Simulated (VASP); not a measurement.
Here is a VASP 6.6.1 calculation.

The input INCAR:

```
ALGO = Normal
EDIFF = 1E-6
ENCUT = 400
GGA = PE
GGA_COMPAT = False
ISIF = 2
ISMEAR = 0
LASPH = True
LCHARG = False
LREAL = False
LWAVE = False
NBANDS = 34
NELM = 120
PREC = Accurate
SIGMA = 0.1
```

File KPOINTS:

```
k-points
0
Gamma
  3 2 2
```

File POSCAR:

```
K4SiSb2
1.0
    5.5954570000      0.5058460000      1.2787110000
    0.7982960000      7.1239920000      1.0277410000
    0.1998660000     -1.8268100000      6.5661970000
Si K Sb
1 4 2
Direct
    0.9971861355     -0.0496343249      0.8041624932
    0.2027500104      0.5533590176      0.4909976934
    0.4579492699      0.2505518027      0.8735505302
    0.7970757491      0.5465199356      0.1006586502
    0.7907611674      0.0829089262      0.3107033027
    0.6375902726      0.7543175025      0.6990553711
    0.2360093456      0.7687677892      0.0207569278
```

Potentials or basis: VASP PAW PBE potentials, release 64 (Si, K_sv, Sb).

The run is started by

```sh
$ cat potpaw_PBE.64/Si/POTCAR potpaw_PBE.64/K_sv/POTCAR potpaw_PBE.64/Sb/POTCAR > POTCAR
$ mpirun -np 1 vasp_std > vasp.out
```

(1) Predict the largest force.

(2) Estimate the band gap on the k mesh.

Results:

(1) 1.203 eV/Å.

(2) 0.31 eV (least direct gap 0.39 eV).

Caveat: the k points lie up to 0.48 Å⁻¹ apart; spin-orbit coupling is left out, which moves the levels of the heavy elements.

The PBE single point behind this (7 atoms in its input) took 83 s (wall time) on one MPI rank of Intel Xeon 8259CL. The host was shared, so the time is rough.
